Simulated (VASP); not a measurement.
# Si (a cell with a defect) in VASP: notebook

Si (a cell with a defect) is run at these levels: PBE; tasks: single point.

Program: VASP 6.6.1. These are calculated values, not measurements. Logs are shortened: lines on timing, memory, paths and dates and some standing lists are left out, and cuts for length are marked.

## Step 1: The cell of the first run

The cell holds a defect, 17 atoms: a = 7.679 Å, b = 7.679 Å, c = 7.679 Å, α = 60.00°, β = 60.00°, γ = 60.00°.

## Step 2: Single point, PBE

Input file INCAR:

```
SYSTEM = Si
PREC = Accurate
ENCUT = 520
EDIFF = 1E-7
ISMEAR = 0
SIGMA = 0.02
LREAL = Auto
LASPH = .True.
NELM = 60
ALGO = Normal
ISIF = 2
LWAVE = .False.
LCHARG = .True.
GGA = PE
LELF = .True.
LVHAR = .True.
NBANDS = 48
```

Input file KPOINTS:

```
Automatic mesh
0
Gamma
  2 2 2
  0 0 0
```

Input file POSCAR:

```
Si
1.0
    0.0000000000      5.4300000000      5.4300000000
    5.4300000000      0.0000000000      5.4300000000
    5.4300000000      5.4300000000      0.0000000000
Si
17
Direct
   -0.0041767956     -0.0040397790     -0.0020745856
    0.1370745856      0.1372419890      0.0884348066
    0.0133618785      0.0134968692      0.4595863720
    0.1173837937      0.1175397790      0.6191244936
   -0.0041840700      0.5102901473     -0.0020809392
    0.1188533149      0.6240083794      0.1331185083
   -0.0123049724      0.5036486188      0.5049756906
    0.1174233886      0.6458957643      0.6191149171
    0.5101185083     -0.0040264273     -0.0020873849
    0.6238736648      0.1189876611      0.1330917127
    0.5035010129     -0.0121199816      0.5049468692
    0.6457623389      0.1175674954      0.6191161142
    0.4925014733      0.4926316759      0.0222012891
    0.6238575506      0.6240196133      0.1331046961
    0.5035174954      0.5036563536      0.5049635359
    0.6170369245      0.6172194291      0.6485382136
    0.2673660221      0.2675179558      0.6975457643
```

Potentials or basis: VASP PAW PBE potentials, release 64 (Si).

Started as:

```console
> cat potpaw_PBE.64/Si/POTCAR > POTCAR
> mpirun -np 1 vasp_std > vasp.out
```

OUTCAR:

```text
SYSTEM = Si
   PREC = Accurate
   ENCUT = 520
   EDIFF = 1E-7
   ISMEAR = 0
   LREAL = Auto
   LASPH = .True.
   NELM = 60
   ISIF = 2
   GGA = PE

 ion  position               nearest neighbor table
   1  0.996  0.996  0.998-  10 2.33   6 2.33   2 2.35   4 2.38  17 2.96
   2  0.137  0.137  0.088-   3 2.33   1 2.35   9 2.35   5 2.35  17 2.45
   3  0.013  0.013  0.460-  12 2.32   8 2.32   4 2.32   2 2.33
   4  0.117  0.118  0.619-   3 2.32   1 2.38  17 2.39   7 2.42  11 2.42
   5  0.996  0.510  0.998-   6 2.33  14 2.33   2 2.35   8 2.38  17 2.96
   6  0.119  0.624  0.133-   7 2.33   1 2.33   5 2.33  13 2.34
   7  0.988  0.504  0.505-  16 2.33   6 2.33   4 2.42   8 2.42  17 2.59
   8  0.117  0.646  0.619-   3 2.32   5 2.38  17 2.39  15 2.42   7 2.42
   9  0.510  0.996  0.998-  10 2.33  14 2.33   2 2.35  12 2.38  17 2.96
  10  0.624  0.119  0.133-  11 2.33   9 2.33   1 2.33  13 2.34
  11  0.504  0.988  0.505-  16 2.33  10 2.33   4 2.42  12 2.42  17 2.59
  12  0.646  0.118  0.619-   3 2.32   9 2.38  17 2.39  15 2.42  11 2.42
  13  0.493  0.493  0.022-  16 2.34  10 2.34  14 2.34   6 2.34
  14  0.624  0.624  0.133-  15 2.33   9 2.33   5 2.33  13 2.34
  15  0.504  0.504  0.505-  16 2.33  14 2.33  12 2.42   8 2.42  17 2.59
  16  0.617  0.617  0.649-  15 2.33   7 2.33  11 2.33  13 2.34
  17  0.267  0.268  0.698-   8 2.39   4 2.39  12 2.39   2 2.45  11 2.59   7 2.59  15 2.59   1 2.96
                             9 2.96   5 2.96

  LATTYP: Found a face centered cubic cell.
 ALAT       =    10.8600000000

  Lattice vectors:

 A1 = (   0.0000000000,   5.4300000000,   5.4300000000)
 A2 = (   5.4300000000,   0.0000000000,   5.4300000000)
 A3 = (   5.4300000000,   5.4300000000,   0.0000000000)

Analysis of symmetry for initial positions (statically):
=====================================================================
 Subroutine PRICEL returns:
 Original cell was already a primitive cell.

 Routine SETGRP: Setting up the symmetry group for a
 face centered cubic supercell.

 Subroutine GETGRP returns: Found  1 space group operations
 (whereof  1 operations were pure point group operations)
 out of a pool of 48 trial point group operations.

The static configuration has the point symmetry C_1 .

Analysis of symmetry for dynamics (positions and initial velocities):
=====================================================================
 Subroutine PRICEL returns:
 Original cell was already a primitive cell.

 Routine SETGRP: Setting up the symmetry group for a
 face centered cubic supercell.

 Subroutine GETGRP returns: Found  1 space group operations
 (whereof  1 operations were pure point group operations)
 out of a pool of 48 trial point group operations.

The dynamic configuration has the point symmetry C_1 .

 Subroutine INISYM returns: Found  1 space group operations
 (whereof  1 operations are pure point group operations),
 and found     1 'primitive' translations

----------------------------------------------------------------------------------------

                                     Primitive cell

  volume of cell :     320.2060

  direct lattice vectors                    reciprocal lattice vectors
     0.000000000  5.430000000  5.430000000    -0.092081031  0.092081031  0.092081031
     5.430000000  0.000000000  5.430000000     0.092081031 -0.092081031  0.092081031
     5.430000000  5.430000000  0.000000000     0.092081031  0.092081031 -0.092081031

  length of vectors
     7.679179644  7.679179644  7.679179644     0.159489025  0.159489025  0.159489025

  position of ions in fractional coordinates (direct lattice)
     0.995823204  0.995960221  0.997925414
     0.137074586  0.137241989  0.088434807
     0.013361878  0.013496869  0.459586372
     0.117383794  0.117539779  0.619124494
     0.995815930  0.510290147  0.997919061
     0.118853315  0.624008379  0.133118508
[... 9 lines left out ...]
     0.617036924  0.617219429  0.648538214
     0.267366022  0.267517956  0.697545764

  ion indices of the primitive-cell ions
   primitive index   ion index
                 1           1
                 2           2
                 3           3
                 4           4
                 5           5
                 6           6
[... 9 lines left out ...]
                16          16
                17          17

----------------------------------------------------------------------------------------

 KPOINTS: Automatic mesh

Automatic generation of k-mesh.
 Grid dimensions read from file:
 generate k-points for:    2    2    2

 Generating k-lattice:

  Cartesian coordinates                     Fractional coordinates (reciprocal lattice)
    -0.046040516  0.046040516  0.046040516     0.500000000  0.000000000  0.000000000
     0.046040516 -0.046040516  0.046040516     0.000000000  0.500000000  0.000000000
     0.046040516  0.046040516 -0.046040516     0.000000000  0.000000000  0.500000000

  Length of vectors
     0.079744512  0.079744512  0.079744512
[... 40 lines left out ...]
   NSW    =      0    number of steps for IOM
   IBRION =     -1    ionic relax: 0-MD 1-quasi-New 2-CG
   NFREE  =      0    steps in history (QN), initial steepest desc. (CG)
   ISIF   =      2    stress and relaxation
   ISYM   =      2    0-nonsym 1-usesym 2-fastsym
   POTIM  = 0.5000    time-step for ionic-motion
   TEBEG  =    0.0;   TEEND  =   0.0 temperature during run
   PSTRESS=    0.0 pullay stress
   NELECT =      68.0000    total number of electrons
   NUPDOWN=      -1.0000    fix difference up-down
   EMIN   =  10.00;   EMAX   =-10.00  energy-range for DOS
   EFERMI =   0.00;   METHOD = LEGACY
   ISMEAR =     0;   SIGMA  =   0.02  broadening in eV -4-tet -1-fermi 0-gaus
   EFERMI_NEDOS =   21; number of points for ismear=-14 and -15
   IALGO  =     38    algorithm
   IMIX   =      4    mixing-type and parameters
     AMIX     =   0.40;   BMIX     =  1.00
     AMIX_MAG =   1.60;   BMIX_MAG =  1.00
  volume/ion in A,a.u.               =      18.84       127.11
  Fermi-wavevector in a.u.,A,eV,Ry     =   0.976715  1.845724 12.979587  0.953973
  Thomas-Fermi vector in A             =   2.107356
   LORBIT       =      0    0 simple, 1 ext, 2 COOP (PROOUT), +10 PAW based schemes
   GGA     = PE    functional components
   LHFCALC =     F    Hartree Fock is set to
   AEXX    =    0.0000 exact exchange contribution
   IVDW    =     0    specifies the selected vdW correction
   LEPSILON=     F    determine dielectric tensor
   LRPA    =     F    only Hartree local field effects (RPA)
 non-spin polarized calculation
 Gauss-broadening in eV      SIGMA  =   0.02
  energy-cutoff  :      520.00
  volume of cell :      320.21
 maximum number of plane-waves:      8646
 NGX is ok and might be reduce to    60

 number of electron      68.0000000 magnetization

 Free energy of the ion-electron system (eV)
  ---------------------------------------------------
  ext. energy  EPLUGINS =         0.00000000
  ---------------------------------------------------
  free energy    TOTEN  =       -87.87179938 eV

  energy without entropy =      -87.86794284  energy(sigma->0) =      -87.86987111

 E-fermi :   6.8923     XC(G=0):  -9.6822

 val. band max:        6.7615534267   @ k =   0.0000   0.0000   0.0000
 cond. band min:       6.8983514852   @ k =   0.5000   0.5000   0.0000
 fundamental gap:      0.1367980585
 Fermi energy:         6.8923159864

 k-point     1 :       0.0000    0.0000    0.0000
  band No.  band energies     occupation
      1      -6.2964      2.00000
      2      -3.8198      2.00000
      3      -3.6288      2.00000
      4      -3.6287      2.00000
      5      -3.5252      2.00000
      6      -2.7542      2.00000
[... 38 lines left out ...]
     45       8.2239      0.00000
     46       8.9261      0.00000

 k-point     2 :       0.5000    0.0000    0.0000
  band No.  band energies     occupation
      1      -5.8773      2.00000
      2      -4.9690      2.00000
      3      -3.5933      2.00000
      4      -3.4416      2.00000
      5      -3.3118      2.00000
      6      -2.9686      2.00000
[... 286 lines left out ...]
 k-point     8 :       0.5000    0.0000    0.5000
  band No.  band energies     occupation
      1      -5.7493      2.00000
      2      -4.7130      2.00000
      3      -4.0066      2.00000
      4      -3.8765      2.00000
      5      -3.8387      2.00000
      6      -3.6318      2.00000
[... 38 lines left out ...]
     45      10.1462      0.00000
     46      10.3242      0.00000
 [bands above 46 left out]

------------------------ aborting loop because EDIFF is reached ----------------------------------------

  FORCE on cell =-STRESS in cart. coord.  units (eV):
  Direction    XX          YY          ZZ          XY          YZ          ZX
  --------------------------------------------------------------------------------------
  -------------------------------------------------------------------------------------
  Total       10.0153619     10.0175045     10.0120028     -0.4947043      0.4944978      0.4954281
  in kB       50.1126933     50.1234141     50.0958860     -2.4752939      2.4742606      2.4789156
  external PRESSURE =      50.1106644 kB  Pullay stress =       0.0000000 kB

 VOLUME and BASIS-vectors are now :
 -----------------------------------------------------------------------------
  energy-cutoff  :      520.00
  volume of cell :      320.21
      direct lattice vectors                 reciprocal lattice vectors
     0.000000000  5.430000000  5.430000000    -0.092081031  0.092081031  0.092081031
     5.430000000  0.000000000  5.430000000     0.092081031 -0.092081031  0.092081031
     5.430000000  5.430000000  0.000000000     0.092081031  0.092081031 -0.092081031

 POSITION                                       TOTAL-FORCE (eV/Angst)
 -----------------------------------------------------------------------------------
     10.82680     10.82606     10.81538         0.003473      0.003786      0.035658
      1.22543      1.22452      1.48954         0.092733      0.093169     -0.092593
      2.56884      2.56811      0.14584         0.065261      0.065327     -0.065238
      4.00009      3.99924      1.27563         0.019992      0.020307      0.099361
      8.18958     10.82598      8.17816        -0.035816      0.003781     -0.003518
      4.11120      1.36821      4.03374        -0.022159     -0.027267      0.021739
[... 9 lines left out ...]
      6.87306      6.87207      6.70201        -0.047480     -0.047456      0.047434
      5.24030      5.23947      2.90442         0.165838      0.166429     -0.165851
 -----------------------------------------------------------------------------------
    total drift:                                0.007946      0.004907     -0.008284

  FREE ENERGIE OF THE ION-ELECTRON SYSTEM (eV)
  ---------------------------------------------------
  free  energy   TOTEN  =       -87.8717993783 eV

  energy  without entropy=      -87.8679428366  energy(sigma->0) =      -87.86987111
```

It took 4.1 min on 1 thread of Intel Xeon Platinum 8175M at 2.50GHz (Skylake/Cascade Lake), shared host; peak memory 0.47 GiB.

Results:

| Property | Result |
| --- | --- |
| Free energy | -87.8718 eV |
| Pressure | 5.0 GPa |
| Largest force | 0.288 eV/Å |
| Band gap on the k mesh | zero (bands 34 and 35 overlap by 0.14 eV) |

Forces in eV/Å, atoms in the order of the input:
```
Si   0.003  0.004  0.036
Si   0.093  0.093 -0.093
Si   0.065  0.065 -0.065
Si   0.020  0.020  0.099
Si  -0.036  0.004 -0.004
Si  -0.022 -0.027  0.022
Si  -0.025 -0.025  0.025
Si  -0.099  0.020 -0.020
Si   0.003 -0.035 -0.003
Si  -0.027 -0.022  0.022
Si  -0.024 -0.025  0.025
Si   0.020 -0.100 -0.020
Si  -0.043 -0.043  0.043
Si  -0.023 -0.022  0.027
Si  -0.025 -0.025  0.024
Si  -0.047 -0.047  0.047
Si   0.166  0.166 -0.166
```

Stress tensor (GPa, compression positive):
```
 5.01 -0.25  0.25
-0.25  5.01  0.25
 0.25  0.25  5.01
```

Caveat: the k points lie up to 0.50 Å⁻¹ apart.

## Step 3: Single point, PBE

Input file INCAR:

```
PREC = Accurate
ENCUT = 520
EDIFF = 1E-6
ISMEAR = 0
SIGMA = 0.02
LREAL = Auto
LASPH = True
NELM = 80
ALGO = Normal
ISIF = 2
LWAVE = False
LCHARG = True
GGA = PE
LELF = True
LVHAR = True
NBANDS = 48
```

Input file KPOINTS:

```
regular mesh
0
Gamma
  2 2 2
```

Input file POSCAR:

```
Si
1.0
    0.0000000000      5.4300000000      5.4300000000
    5.4300000000      0.0000000000      5.4300000000
    5.4300000000      5.4300000000      0.0000000000
Si
17
Direct
   -0.0069188766     -0.0068997238     -0.0028470534
    0.1496062615      0.1496771639      0.0509889503
    0.0224285451      0.0223804788      0.4326381215
    0.1069116022      0.1069686924      0.6227379374
   -0.0069434622      0.5165963168     -0.0028174954
    0.1174917127      0.6219957643      0.1384489871
   -0.0134752302      0.5012032228      0.5109604972
    0.1069728361      0.6632172192      0.6227569982
    0.5165467772     -0.0068898711     -0.0028556169
    0.6219771639      0.1175081031      0.1384191529
    0.5011823204     -0.0133871087      0.5109220994
    0.6632531308      0.1069973297      0.6227290055
    0.4884136280      0.4884200737      0.0346416206
    0.6219513812      0.6220023941      0.1384429098
    0.5012030387      0.5011949355      0.5109555249
    0.6127159300      0.6128109576      0.6616387661
    0.2894342541      0.2894539595      0.6315151013
```

Potentials or basis: VASP PAW PBE potentials, release 64 (Si).

Started as:

```console
> cat potpaw_PBE.64/Si/POTCAR > POTCAR
> mpirun -np 1 vasp_std > vasp.out
```

Run time: 3.9 min. Hardware: 1 thread of Intel Xeon Platinum 8175M at 2.50GHz (Skylake/Cascade Lake), shared host; peak memory 0.47 GiB.

It converged, with:

- Free energy: -87.7080 eV
- Pressure: 4.3 GPa
- Largest force: 0.068 eV/Å
- Band gap on the k mesh: zero (bands 34 and 35 overlap by 0.05 eV)

Forces on the atoms (eV/Å):
```
Si  -0.002 -0.002  0.001
Si  -0.014 -0.012  0.012
Si   0.000 -0.001  0.002
Si  -0.004 -0.003 -0.012
Si  -0.001 -0.002  0.002
Si   0.001  0.008 -0.002
Si  -0.008  0.022  0.009
Si   0.013 -0.004  0.004
Si  -0.002 -0.001  0.002
Si   0.008  0.001 -0.001
Si   0.022 -0.008  0.008
Si  -0.004  0.012  0.003
Si  -0.020 -0.021  0.020
Si   0.001  0.002 -0.008
Si  -0.009 -0.010 -0.023
Si  -0.022 -0.021  0.022
Si   0.040  0.040 -0.039
```

Stress tensor (GPa, compression positive):
```
 4.32 -0.58  0.58
-0.58  4.32  0.58
 0.58  0.58  4.31
```

Levels at points of the mesh, in eV from the Fermi level:
```csv
k point,band 30,band 31,band 32,band 33,band 34,band 35,band 36,band 37,band 38,band 39
"(0.00, 0.00, 0.00)",-1.45,-1.13,-0.69,-0.69,-0.48,-0.04,-0.04,0.28,0.28,0.80
"(0.50, 0.00, 0.00)",-1.45,-1.38,-1.34,-0.85,-0.17,0.21,0.70,0.94,1.07,1.33
"(0.00, 0.50, 0.00)",-1.45,-1.38,-1.34,-0.85,-0.17,0.21,0.70,0.94,1.07,1.33
"(0.00, 0.00, 0.50)",-1.36,-1.36,-1.29,-1.29,-0.24,0.38,0.38,1.22,1.22,1.22
"(0.50, 0.50, 0.50)",-1.45,-1.38,-1.34,-0.85,-0.17,0.21,0.70,0.94,1.07,1.33
"(0.50, 0.50, 0.00)",-1.93,-1.88,-1.70,-0.74,0.01,0.40,1.32,1.49,1.60,1.93
"(0.00, 0.50, 0.50)",-1.93,-1.88,-1.70,-0.74,0.01,0.40,1.32,1.49,1.60,1.93
"(0.50, 0.00, 0.50)",-1.93,-1.88,-1.70,-0.74,0.01,0.40,1.32,1.49,1.60,1.93
```

Caveat: the k points lie up to 0.50 Å⁻¹ apart.

## Step 4: Single point, PBE

Input file INCAR:

```
PREC = Accurate
ENCUT = 520
EDIFF = 1E-7
ISMEAR = 0
SIGMA = 0.02
LREAL = Auto
LASPH = T
NELM = 100
ALGO = Normal
ISIF = 2
LWAVE = F
LCHARG = F
GGA = PE
NBANDS = 48
```

Input file KPOINTS:

```
Automatic mesh
0
Gamma
  2 2 2
```

Input file POSCAR:

```
Si
1.0
    0.0000000000      5.4300000000      5.4300000000
    5.4300000000      0.0000000000      5.4300000000
    5.4300000000      5.4300000000      0.0000000000
Si
17
Direct
    0.0035947514      0.0027293738     -0.0141229282
    0.1368263352      0.1366913444      0.0896355433
    0.0124790055      0.0123206262      0.4626930018
    0.1246294659      0.1236911602      0.6131394107
    0.0032107735      0.5075008287     -0.0138063536
    0.1087662063      0.6314892265      0.1277632597
   -0.0387757827      0.5183034070      0.5022013812
    0.1238902394      0.6386786372      0.6136906077
    0.5078071823      0.0028274401     -0.0142127072
    0.6324666667      0.1083766114      0.1267362799
    0.5187124309     -0.0386772560      0.5011654696
    0.6384363720      0.1238877532      0.6129999079
    0.4758188766      0.4750273481      0.0734500000
    0.6321218232      0.6315824125      0.1275713628
    0.5183007366      0.5184204420      0.5020029466
    0.6024455801      0.6029551565      0.6920225599
    0.3355904236      0.3368731123      0.4916561694
```

Started as:

```console
> cat potpaw_PBE.64/Si/POTCAR > POTCAR
> mpirun -np 1 vasp_std > vasp.out
```

Run time: 3.5 min. Hardware: 1 thread of Intel Xeon Platinum 8175M at 2.50GHz (Skylake/Cascade Lake), shared host; peak memory 0.47 GiB.

It converged, with:

```yaml
Free_energy: -87.7082 eV
Pressure: 4.3 GPa
Largest_force: 0.053 eV/Å
Band_gap_on_the_k_mesh: zero (bands 34 and 35 overlap by 0.07 eV)
```

Forces on the atoms (eV/Å):
```
Si  -0.009 -0.005  0.016
Si   0.014  0.032 -0.030
Si   0.028  0.015 -0.017
Si   0.022  0.011  0.028
Si  -0.009 -0.003  0.004
Si   0.007 -0.013  0.003
Si  -0.020  0.004  0.007
Si  -0.034  0.010 -0.013
Si  -0.009 -0.017  0.006
Si  -0.008  0.014 -0.016
Si   0.026 -0.028  0.032
Si   0.022 -0.026 -0.013
Si   0.034  0.008 -0.013
Si   0.010 -0.001  0.012
Si  -0.025 -0.009 -0.008
Si   0.000  0.014 -0.012
Si  -0.050 -0.006  0.015
```

Stress tensor (GPa, compression positive):
```
 4.32 -0.57  0.57
-0.57  4.28  0.57
 0.57  0.57  4.29
```

Levels at points of the mesh, in eV from the Fermi level:
| k point | band 32 | band 33 | band 34 | band 35 | band 36 | band 37 |
| --- | --- | --- | --- | --- | --- | --- |
| (0.00, 0.00, 0.00) | -0.70 | -0.70 | -0.49 | -0.06 | -0.05 | 0.27 |
| (0.50, 0.00, 0.00) | -1.35 | -0.86 | -0.18 | 0.20 | 0.70 | 0.93 |
| (0.00, 0.50, 0.00) | -1.34 | -0.86 | -0.17 | 0.21 | 0.70 | 0.93 |
| (0.00, 0.00, 0.50) | -1.30 | -1.30 | -0.25 | 0.36 | 0.37 | 1.21 |
| (0.50, 0.50, 0.50) | -1.35 | -0.86 | -0.18 | 0.21 | 0.70 | 0.93 |
| (0.50, 0.50, 0.00) | -1.71 | -0.76 | 0.01 | 0.39 | 1.31 | 1.48 |
| (0.00, 0.50, 0.50) | -1.70 | -0.76 | 0.01 | 0.39 | 1.31 | 1.48 |
| (0.50, 0.00, 0.50) | -1.71 | -0.76 | 0.00 | 0.39 | 1.31 | 1.48 |

Caveat: the k points lie up to 0.50 Å⁻¹ apart.

## Step 5: Summary

| cell | gap on the mesh (eV) | pressure (GPa) | largest force (eV/Å) |
| --- | --- | --- | --- |
| as given, atomic positions A | none | 5.0 | 0.29 |
| as given, atomic positions B | none | 4.3 | 0.07 |
| as given, atomic positions C | none | 4.3 | 0.05 |

Alike in all rows: task single point; level PBE; potentials or basis VASP PAW PBE potentials, release 64 (Si); no spin polarisation; k mesh 2 × 2 × 2; cutoff (eV) 520; smearing gaussian 0.02 eV.

Caveats: all runs use coarse meshes.

Absolute energies hang on the potentials; compare differences alone.

The gap in the log of VASP goes by the Fermi energy; the results here count the filled bands.